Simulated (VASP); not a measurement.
# Fe (Pm-3m) in VASP: a series of runs, part 2 of 2

VASP 6.6.1. Earlier steps stand in the parts before.

**3. Single point, PBE, collinear spin, ferromagnetic start (volume scaled by 0.98)**

File INCAR:

```
  PREC = Accurate
  ENCUT = 520
  EDIFF = 1E-6
  ISMEAR = -1
  SIGMA = 0.03
  LREAL = F
  LASPH = T
  NELM = 150
  ALGO = Normal
  ISIF = 2
  LWAVE = F
  LCHARG = F
  ISPIN = 2
  MAGMOM = 3
  LORBIT = 11
  LMAXMIX = 4
  GGA = PE
  NBANDS = 14
```

File KPOINTS:

```
regular mesh
0
Gamma
  18 18 18
```

File POSCAR:

```
Fe
1.0
    2.3519495022      0.0000000000      0.0000000000
    0.0000000000      2.3519495022      0.0000000000
    0.0000000000      0.0000000000      2.3519495022
Fe
1
Direct
    0.0000000000      0.0000000000      0.0000000000
```

Potentials or basis: VASP PAW PBE potentials, release 64 (Fe).

On the command line:

```
cat potpaw_PBE.64/Fe/POTCAR > POTCAR
mpirun -np 1 vasp_std > vasp.out
```

OUTCAR:

```text
PREC = Accurate
   ENCUT = 520
   EDIFF = 1E-6
   ISMEAR = -1
   LREAL = F
   LASPH = T
   NELM = 150
   ISIF = 2
   ISPIN = 2
   LORBIT = 11
   GGA = PE

 ion  position               nearest neighbor table
   1  0.000  0.000  0.000-

  LATTYP: Found a simple cubic cell.
 ALAT       =     2.3519495022

  Lattice vectors:

 A1 = (   2.3519495022,   0.0000000000,   0.0000000000)
 A2 = (   0.0000000000,   2.3519495022,   0.0000000000)
 A3 = (   0.0000000000,   0.0000000000,   2.3519495022)

Analysis of symmetry for initial positions (statically):
=====================================================================
 Subroutine PRICEL returns:
 Original cell was already a primitive cell.

 Routine SETGRP: Setting up the symmetry group for a
 simple cubic supercell.

 Subroutine GETGRP returns: Found 48 space group operations
 (whereof 48 operations were pure point group operations)
 out of a pool of 48 trial point group operations.

The static configuration has the point symmetry O_h .

Analysis of symmetry for dynamics (positions and initial velocities):
=====================================================================
 Subroutine PRICEL returns:
 Original cell was already a primitive cell.

 Routine SETGRP: Setting up the symmetry group for a
 simple cubic supercell.

 Subroutine GETGRP returns: Found 48 space group operations
 (whereof 48 operations were pure point group operations)
 out of a pool of 48 trial point group operations.

The dynamic configuration has the point symmetry O_h .

Analysis of structural, dynamic, and magnetic symmetry:
=====================================================================
 Subroutine PRICEL returns:
 Original cell was already a primitive cell.

 Routine SETGRP: Setting up the symmetry group for a
 simple cubic supercell.

 Subroutine GETGRP returns: Found 48 space group operations
 (whereof 48 operations were pure point group operations)
 out of a pool of 48 trial point group operations.

The overall configuration has the point symmetry O_h .

 Subroutine INISYM returns: Found 48 space group operations
 (whereof 48 operations are pure point group operations),
 and found     1 'primitive' translations

[... 160 lines left out ...]
     10      27.7060      0.00000
     11      27.7060      0.00000
     12      32.2109      0.00000
     13      44.6571      0.00000
     14      44.6571      0.00000
[... 379 lines left out ...]
      3       2.2870      1.00000
      4       3.3748      1.00000
      5       3.6069      1.00000
      6       4.2522      1.00000
      7      12.5584      0.00000
      8      23.6057      0.00000
      9      28.2993      0.00000
     10      29.0994      0.00000
     11      31.5481      0.00000
     12      35.5352      0.00000
     13      37.6589      0.00000
     14      38.3344      0.00000

 [... further k-points ...]

 spin component 2

 k-point     1 :       0.0000    0.0000    0.0000
  band No.  band energies     occupation
      1      -2.7800      1.00000
      2       2.3235      1.00000
      3       2.3240      1.00000
      4       7.3172      0.00000
      5       7.3173      0.00000
      6       7.3179      0.00000
      7      24.4119      0.00000
      8      24.4119      0.00000
      9      24.4119      0.00000
     10      28.1281      0.00000
     11      28.1282      0.00000
     12      32.0620      0.00000
     13      45.0760      0.00000
     14      45.0760      0.00000
[... 379 lines left out ...]
      3       3.6476      1.00000
      4       6.1041      0.00000
      5       6.2038      0.00000
      6       7.2445      0.00000
      7      13.4404      0.00000
      8      24.1346      0.00000
      9      29.0650      0.00000
     10      29.1722      0.00000
     11      32.0375      0.00000
     12      35.9938      0.00000
     13      38.3786      0.00000
     14      38.7205      0.00000

 [... further k-points ...]

------------------------ aborting loop because EDIFF is reached ----------------------------------------

  FORCE on cell =-STRESS in cart. coord.  units (eV):
  Direction    XX          YY          ZZ          XY          YZ          ZX
  --------------------------------------------------------------------------------------
  -------------------------------------------------------------------------------------
  Total        0.2055433      0.2055433      0.2055433      0.0000000      0.0000000     -0.0000000
  in kB       25.3121985     25.3121985     25.3121985      0.0000000      0.0000000     -0.0000000
  external PRESSURE =      25.3121985 kB  Pullay stress =       0.0000000 kB

 VOLUME and BASIS-vectors are now :
 -----------------------------------------------------------------------------
  energy-cutoff  :      520.00
  volume of cell :       13.01
      direct lattice vectors                 reciprocal lattice vectors
     2.351949502  0.000000000  0.000000000     0.425179197  0.000000000  0.000000000
     0.000000000  2.351949502  0.000000000     0.000000000  0.425179197  0.000000000
     0.000000000  0.000000000  2.351949502     0.000000000  0.000000000  0.425179197

 POSITION                                       TOTAL-FORCE (eV/Angst)
 -----------------------------------------------------------------------------------
      0.00000      0.00000      0.00000         0.000000      0.000000      0.000000
 -----------------------------------------------------------------------------------
    total drift:                               -0.000000      0.000000      0.000000

  FREE ENERGIE OF THE ION-ELECTRON SYSTEM (eV)
  ---------------------------------------------------
  free  energy   TOTEN  =        -7.4860746086 eV

  energy  without entropy=       -7.4837988103  energy(sigma->0) =       -7.48493671

 total charge

# of ion       s       p       d       tot
------------------------------------------
    1        0.504   0.424   6.285   7.213

 magnetization (x)

# of ion       s       p       d       tot
------------------------------------------
    1        0.002  -0.011   2.340   2.330
```

OSZICAR:

```text
N       E                     dE             d eps       ncg     rms          rms(c)
DAV:   1     0.238049272551E+02    0.23805E+02   -0.37723E+03 13158   0.671E+02
DAV:   2    -0.695663154194E+01   -0.30762E+02   -0.28002E+02 13352   0.125E+02
DAV:   3    -0.800973493827E+01   -0.10531E+01   -0.10443E+01 14798   0.244E+01
DAV:   4    -0.801375855093E+01   -0.40236E-02   -0.40232E-02 14702   0.137E+00
DAV:   5    -0.801378100378E+01   -0.22453E-04   -0.22453E-04 14846   0.107E-01    0.936E+00
DAV:   6    -0.759073303129E+01    0.42305E+00   -0.81626E+00 15056   0.323E+01    0.547E+00
DAV:   7    -0.749385885958E+01    0.96874E-01   -0.68435E-01 14998   0.901E+00    0.314E+00
DAV:   8    -0.749122364551E+01    0.26352E-02   -0.60448E-03 14088   0.507E-01    0.142E+00
DAV:   9    -0.748584753823E+01    0.53761E-02   -0.55035E-03 15434   0.395E-01    0.237E-01
DAV:  10    -0.748603992281E+01   -0.19238E-03   -0.64239E-04 14238   0.143E-01    0.474E-02
DAV:  11    -0.748607453364E+01   -0.34611E-04   -0.65398E-05 14570   0.601E-02    0.295E-02
DAV:  12    -0.748607460860E+01   -0.74962E-07   -0.35201E-06 14204   0.175E-02
   1 F= -.74860746E+01 E0= -.74849367E+01  d E =-.227580E-02  mag=     2.3426
```

stdout:

```text
POSCAR found type information on POSCAR Fe
 POSCAR found :  1 types and       1 ions
 scaLAPACK will be used
 LDA part: xc-table for (Slater+PW92), standard interpolation
 POSCAR, INCAR and KPOINTS ok, starting setup
 FFT: planning ... GRIDC
 FFT: planning ... GRID_SOFT
 FFT: planning ... GRID
 WAVECAR not read
 entering main loop
```

Wall time 47 s (1 thread of Intel Xeon 6975P-C, shared host); peak memory 0.17 GiB.

Results:

```
Free energy                                           : -7.4861 eV
Pressure                                              : 2.5 GPa
Net moment                                            : 2.34 μB per cell
Site moments                                          : Fe +2.33 μB
Valence electrons inside the program's atomic spheres : Fe 7.21
```
